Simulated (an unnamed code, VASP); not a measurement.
Two plane-wave programs on MgZn3Te4

INCAR

```
SYSTEM = MgZn3Te4
PREC = Accurate ; ENCUT = 600
EDIFF = 1E-7 ; ISMEAR = 0
SIGMA = 0.02 ; LREAL = .FALSE.
LASPH = .TRUE. ; NELM = 100
ALGO = Normal ; ISIF = 3
LWAVE = .FALSE. ; LCHARG = .FALSE.
GGA = PE ; IBRION = 2
NSW = 100 ; EDIFFG = -0.01
LUSENCCL = .FALSE.
```

KPOINTS

```
regular mesh
0
G
  6 6 6
  0 0 0
```

POSCAR

```
MgZn3Te4
1.0
    6.2587595610      0.0000000000      0.0000000000
    0.0000000000      6.2587595610      0.0000000000
    0.0000000000      0.0000000000      6.2587595610
Mg Zn Te
1 3 4
Direct
    0.0000000000      0.0000000000      0.0000000000
    0.0000000000      0.5000000000      0.5000000000
    0.5000000000      0.0000000000      0.5000000000
    0.5000000000      0.5000000000      0.0000000000
    0.2567315443      0.2567315443      0.7432684557
    0.2567315443      0.7432684557      0.2567315443
    0.7432684557      0.2567315443      0.2567315443
    0.7432684557      0.7432684557      0.7432684557
```

Input for the unnamed code:

```yaml
crystal:
  lattice:
    - [6.258759561, 0.0, 0.0]
    - [0.0, 6.258759561, 0.0]
    - [0.0, 0.0, 6.258759561]
  atoms:
    - { symbol: Mg, position: [0.0, 0.0, 0.0] }
    - { symbol: Zn, position: [0.0, 0.5, 0.5] }
    - { symbol: Zn, position: [0.5, 0.0, 0.5] }
    - { symbol: Zn, position: [0.5, 0.5, 0.0] }
    - { symbol: Te, position: [0.2567315443, 0.2567315443, 0.7432684557] }
    - { symbol: Te, position: [0.2567315443, 0.7432684557, 0.2567315443] }
    - { symbol: Te, position: [0.7432684557, 0.2567315443, 0.2567315443] }
    - { symbol: Te, position: [0.7432684557, 0.7432684557, 0.7432684557] }
basis:
  ecutwfc: 420
kpoints:
  mp_grid: { grid: [6, 6, 6] }
hamiltonian:
  xc: pbe
scf:
  occupations: { method: gaussian, width: 0.02 }
output:
  forces: true
  stress: true
  eigenvalues: true
relax:
  adjacent_minimum: "off"
  f_tol: 0.01
  max_steps: 80
  cell: { stress_tol: 0.05 }
```

Alike in both runs: task relaxation of cell and atoms; functional PBE; k mesh 6 × 6 × 6; occupations gaussian, width 0.02 eV; no spin polarisation.

|  | VASP | unnamed code |
| --- | --- | --- |
| version | VASP 6.6.1 | unnamed code |
| potentials or method | VASP PAW PBE potentials, release 64 (Mg, Zn, Te) | scalar-relativistic, plane waves, PAW |
| plane-wave cutoff (eV) | 600 | 420 |
| valence electrons in the cell | 62 | 110 |

|  | VASP | unnamed code | unnamed code less VASP |
| --- | --- | --- | --- |
| gap on the k mesh at the Fermi level, each at its own relaxed structure (eV) | 1.23 | 1.24 | +0.008 |
| relaxed volume (Å³/atom) | 30.78 | 30.73 | -0.045 |
| relaxed length of the cell vector where the two differ most in proportion (Å) | 6.268 | 6.265 | -0.0031 |

VASP's potentials hold 62 valence electrons a cell and the unnamed code's 110, so a difference there can come from the potentials and not from the codes.

Spin-orbit coupling is off throughout.

How long it took:

|  | unnamed code | VASP |
| --- | --- | --- |
| wall time | 56 s | not given |
| run on | 1 thread | 1 MPI rank |
| processor | Intel Xeon 6975P-C (Granite Rapids) | Intel Xeon Platinum 8481C (Sapphire Rapids) |
| GPUs | none | 1 NVIDIA H100 GPU |
| launch command | `dft run input.yaml --threads 1 --pin off --max-ram 2560MiB --backend cpu --events-out ev --progress --plain --runs-dir out` | `mpirun -np 1 vasp_std > vasp.out` |

Each time is that of a single run on a host shared with other jobs, which can slow it. The unnamed code's time covers its whole relaxation, of 4 steps. The unnamed code was a development build. These times show the scale of the cost.
